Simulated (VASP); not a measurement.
# In (Pm-3m) in VASP: further runs, part 2 of 3

VASP 6.6.1. Earlier steps stand in the parts before.

## 4. Electric field gradients, PBE (volume scaled by 0.97)

Input file INCAR:

```
  PREC = Accurate
  ENCUT = 520
  EDIFF = 1E-8
  ISMEAR = -1
  SIGMA = 0.03
  LREAL = False
  LASPH = True
  NELM = 60
  ALGO = Normal
  ISIF = 2
  LWAVE = False
  LCHARG = False
  GGA = PE
  LEFG = True
  NBANDS = 12
```

Input file KPOINTS:

```
Automatic mesh
0
Gamma
  12 12 12
```

Input file POSCAR:

```
In
1.0
    3.0556603038      0.0000000000      0.0000000000
    0.0000000000      3.0556603038      0.0000000000
    0.0000000000      0.0000000000      3.0556603038
In
1
Direct
    0.0000000000      0.0000000000      0.0000000000
```

Potentials or basis: VASP PAW PBE potentials, release 64 (In_d).

On the command line:

```
$ cat potpaw_PBE.64/In_d/POTCAR > POTCAR
$ mpirun -np 1 vasp_std > vasp.out
```

OUTCAR:

```text
PREC = Accurate
   ENCUT = 520
   EDIFF = 1E-8
   ISMEAR = -1
   LREAL = False
   LASPH = True
   NELM = 60
   ISIF = 2
   GGA = PE

 ion  position               nearest neighbor table
   1  0.000  0.000  0.000-

  LATTYP: Found a simple cubic cell.
 ALAT       =     3.0556603038

  Lattice vectors:

 A1 = (   3.0556603038,   0.0000000000,   0.0000000000)
 A2 = (   0.0000000000,   3.0556603038,   0.0000000000)
 A3 = (   0.0000000000,   0.0000000000,   3.0556603038)

Analysis of symmetry for initial positions (statically):
=====================================================================
 Subroutine PRICEL returns:
 Original cell was already a primitive cell.

 Routine SETGRP: Setting up the symmetry group for a
 simple cubic supercell.

[... 540 lines left out ...]
  in kB        9.8524451      9.8524451      9.8524451      0.0000000      0.0000000     -0.0000000
  external PRESSURE =       9.8524451 kB  Pullay stress =       0.0000000 kB

 VOLUME and BASIS-vectors are now :
 -----------------------------------------------------------------------------
  energy-cutoff  :      520.00
  volume of cell :       28.53
      direct lattice vectors                 reciprocal lattice vectors
     3.055660304  0.000000000  0.000000000     0.327261508  0.000000000  0.000000000
     0.000000000  3.055660304  0.000000000     0.000000000  0.327261508  0.000000000
     0.000000000  0.000000000  3.055660304     0.000000000  0.000000000  0.327261508

 POSITION                                       TOTAL-FORCE (eV/Angst)
 -----------------------------------------------------------------------------------
      0.00000      0.00000      0.00000         0.000000      0.000000      0.000000
 -----------------------------------------------------------------------------------
    total drift:                                0.000000     -0.000000      0.000000

  FREE ENERGIE OF THE ION-ELECTRON SYSTEM (eV)
  ---------------------------------------------------
  free  energy   TOTEN  =        -2.4621389962 eV

  energy  without entropy=       -2.4611541418  energy(sigma->0) =       -2.46164657

 Electric field gradients (V/A^2)
---------------------------------------------------------------------
 ion       V_xx      V_yy      V_zz      V_xy      V_xz      V_yz
---------------------------------------------------------------------
   1      -0.000    -0.000     0.000     0.000     0.000    -0.000
---------------------------------------------------------------------

 Electric field gradients after diagonalization (V/A^2)
 (convention: |V_zz| > |V_xx| > |V_yy|)
----------------------------------------------------------------------
 ion       V_xx      V_yy      V_zz     asymmetry (V_yy - V_xx)/ V_zz
----------------------------------------------------------------------
   1      -0.000    -0.000     0.000       0.049
----------------------------------------------------------------------

           NMR quadrupolar parameters

 Cq : quadrupolar parameter    Cq=e*Q*V_zz/h
 eta: asymmetry parameters     (V_yy - V_xx)/ V_zz
 Q  : nuclear electric quadrupole moment in mb (millibarn)
----------------------------------------------------------------------
 ion       Cq(MHz)       eta       Q (mb)
----------------------------------------------------------------------
   1       0.000       0.049       1.000
----------------------------------------------------------------------
```

OSZICAR:

```text
N       E                     dE             d eps       ncg     rms          rms(c)
DAV:   1     0.791750547219E+02    0.79175E+02   -0.62436E+03  2032   0.131E+03
DAV:   2     0.159928798861E+01   -0.77576E+02   -0.75641E+02  2096   0.291E+02
DAV:   3    -0.238732702824E+01   -0.39866E+01   -0.39758E+01  2412   0.669E+01
DAV:   4    -0.248280061635E+01   -0.95474E-01   -0.95445E-01  2540   0.105E+01
DAV:   5    -0.248721438250E+01   -0.44138E-02   -0.44136E-02  2716   0.194E+00    0.239E+00
DAV:   6    -0.246526903660E+01    0.21945E-01   -0.41082E-02  2492   0.401E+00    0.117E+00
DAV:   7    -0.246217197360E+01    0.30971E-02   -0.12492E-02  2676   0.204E+00    0.261E-01
DAV:   8    -0.246212390296E+01    0.48071E-04   -0.10426E-03  2364   0.493E-01    0.276E-02
DAV:   9    -0.246213657974E+01   -0.12677E-04   -0.26598E-05  2744   0.650E-02    0.198E-02
DAV:  10    -0.246213873713E+01   -0.21574E-05   -0.34772E-06  2228   0.188E-02    0.468E-03
DAV:  11    -0.246213916561E+01   -0.42848E-06   -0.14322E-07  3008   0.433E-03    0.157E-03
DAV:  12    -0.246213902202E+01    0.14359E-06   -0.17502E-08  2212   0.180E-03    0.794E-04
DAV:  13    -0.246213899454E+01    0.27479E-07   -0.36386E-10  1244   0.297E-04    0.168E-04
DAV:  14    -0.246213899618E+01   -0.16378E-08   -0.10284E-10  1200   0.176E-04
   1 F= -.24621390E+01 E0= -.24616466E+01  d E =-.984854E-03
```

stdout:

```text
POSCAR found type information on POSCAR In
 POSCAR found :  1 types and       1 ions
 scaLAPACK will be used
 LDA part: xc-table for (Slater+PW92), standard interpolation
 POSCAR, INCAR and KPOINTS ok, starting setup
 FFT: planning ... GRIDC
 FFT: planning ... GRID_SOFT
 FFT: planning ... GRID
 WAVECAR not read
 entering main loop
ion   1
```

It took 8.6 s on 1 thread of Intel Xeon 6975P-C (Granite Rapids), shared host; peak memory 0.15 GiB.

Results:

* Free energy: -2.4621 eV
* Pressure: 1.0 GPa

Caveat: the cell differs from its parent crystal (volume scaled by 0.97); without QUAD_EFG the Cq values of the log hold for a quadrupole moment of 1 mb, not for the nuclei.

## 5. Electric field gradients, PBE

This run uses another cell than the first one, of 29.41 Å³/atom, 1.063 times its volume.

Input file INCAR:

```
SYSTEM = In
PREC = Accurate
ENCUT = 520
EDIFF = 1E-8
ISMEAR = -1
SIGMA = 0.03
LREAL = .False.
LASPH = .True.
NELM = 100
ALGO = Normal
ISIF = 2
LWAVE = .False.
LCHARG = .False.
GGA = PE
LEFG = .True.
NBANDS = 12
```

Input file KPOINTS:

```
regular mesh
0
Gamma
  12 12 12
  0 0 0
```

Input file POSCAR:

```
In
1.0
    3.0868426646      0.0000000000      0.0000000000
    0.0000000000      3.0868426646      0.0000000000
    0.0000000000      0.0000000000      3.0868426646
In
1
Direct
    0.0000000000      0.0000000000      0.0000000000
```

Potentials or basis: VASP PAW PBE potentials, release 64 (In_d).

On the command line:

```
$ cat potpaw_PBE.64/In_d/POTCAR > POTCAR
$ mpirun -np 1 vasp_std > vasp.out
```

OUTCAR:

```text
SYSTEM = In
   PREC = Accurate
   ENCUT = 520
   EDIFF = 1E-8
   ISMEAR = -1
   LREAL = .False.
   LASPH = .True.
   NELM = 100
   ISIF = 2
   GGA = PE

 ion  position               nearest neighbor table
   1  0.000  0.000  0.000-

  LATTYP: Found a simple cubic cell.
 ALAT       =     3.0868426646

  Lattice vectors:

 A1 = (   3.0868426646,   0.0000000000,   0.0000000000)
 A2 = (   0.0000000000,   3.0868426646,   0.0000000000)
 A3 = (   0.0000000000,   0.0000000000,   3.0868426646)

Analysis of symmetry for initial positions (statically):
=====================================================================
 Subroutine PRICEL returns:
 Original cell was already a primitive cell.

 Routine SETGRP: Setting up the symmetry group for a
 simple cubic supercell.

 Subroutine GETGRP returns: Found 48 space group operations
 (whereof 48 operations were pure point group operations)
 out of a pool of 48 trial point group operations.

[... 538 lines left out ...]

 VOLUME and BASIS-vectors are now :
 -----------------------------------------------------------------------------
  energy-cutoff  :      520.00
  volume of cell :       29.41
      direct lattice vectors                 reciprocal lattice vectors
     3.086842665  0.000000000  0.000000000     0.323955611  0.000000000  0.000000000
     0.000000000  3.086842665  0.000000000     0.000000000  0.323955611  0.000000000
     0.000000000  0.000000000  3.086842665     0.000000000  0.000000000  0.323955611

 POSITION                                       TOTAL-FORCE (eV/Angst)
 -----------------------------------------------------------------------------------
      0.00000      0.00000      0.00000         0.000000      0.000000      0.000000
 -----------------------------------------------------------------------------------
    total drift:                                0.000000      0.000000      0.000000

  FREE ENERGIE OF THE ION-ELECTRON SYSTEM (eV)
  ---------------------------------------------------
  free  energy   TOTEN  =        -2.4650312419 eV

  energy  without entropy=       -2.4636584632  energy(sigma->0) =       -2.46434485

 Electric field gradients (V/A^2)
---------------------------------------------------------------------
 ion       V_xx      V_yy      V_zz      V_xy      V_xz      V_yz
---------------------------------------------------------------------
   1      -0.000    -0.000    -0.000    -0.000     0.000     0.000
---------------------------------------------------------------------

 Electric field gradients after diagonalization (V/A^2)
 (convention: |V_zz| > |V_xx| > |V_yy|)
----------------------------------------------------------------------
 ion       V_xx      V_yy      V_zz     asymmetry (V_yy - V_xx)/ V_zz
----------------------------------------------------------------------
   1      -0.000    -0.000    -0.000      -0.078
----------------------------------------------------------------------

           NMR quadrupolar parameters

 Cq : quadrupolar parameter    Cq=e*Q*V_zz/h
 eta: asymmetry parameters     (V_yy - V_xx)/ V_zz
 Q  : nuclear electric quadrupole moment in mb (millibarn)
----------------------------------------------------------------------
 ion       Cq(MHz)       eta       Q (mb)
----------------------------------------------------------------------
   1      -0.000      -0.078       1.000
----------------------------------------------------------------------
```

OSZICAR:

```text
N       E                     dE             d eps       ncg     rms          rms(c)
DAV:   1     0.798077318349E+02    0.79808E+02   -0.62047E+03  2064   0.131E+03
DAV:   2     0.160811407742E+01   -0.78200E+02   -0.76314E+02  2128   0.296E+02
DAV:   3    -0.238560846461E+01   -0.39937E+01   -0.39838E+01  2416   0.662E+01
DAV:   4    -0.248402242493E+01   -0.98414E-01   -0.98392E-01  2616   0.104E+01
DAV:   5    -0.248783149350E+01   -0.38091E-02   -0.38090E-02  2752   0.172E+00    0.225E+00
DAV:   6    -0.246766913139E+01    0.20162E-01   -0.38573E-02  2492   0.384E+00    0.110E+00
DAV:   7    -0.246502334442E+01    0.26458E-02   -0.11597E-02  2652   0.193E+00    0.251E-01
DAV:   8    -0.246501661117E+01    0.67332E-05   -0.97879E-04  2364   0.473E-01    0.275E-02
DAV:   9    -0.246502876591E+01   -0.12155E-04   -0.24282E-05  2664   0.597E-02    0.181E-02
DAV:  10    -0.246503102210E+01   -0.22562E-05   -0.34702E-06  2256   0.190E-02    0.409E-03
DAV:  11    -0.246503141011E+01   -0.38801E-06   -0.15611E-07  3024   0.472E-03    0.155E-03
DAV:  12    -0.246503126431E+01    0.14580E-06   -0.18929E-08  2188   0.195E-03    0.751E-04
DAV:  13    -0.246503123979E+01    0.24517E-07   -0.36095E-10  1272   0.288E-04    0.166E-04
DAV:  14    -0.246503124187E+01   -0.20764E-08   -0.10745E-10  1204   0.182E-04
   1 F= -.24650312E+01 E0= -.24643449E+01  d E =-.137278E-02
```

Run time: 9.1 s. Hardware: 1 thread of Intel Xeon 6975P-C (Granite Rapids), shared host; peak memory 0.15 GiB.

What came out:

```
Free energy : -2.4650 eV
Pressure    : 0.0 GPa
```

Caveat: without QUAD_EFG the Cq values of the log hold for a quadrupole moment of 1 mb, not for the nuclei.

[end of part 2 of 3]
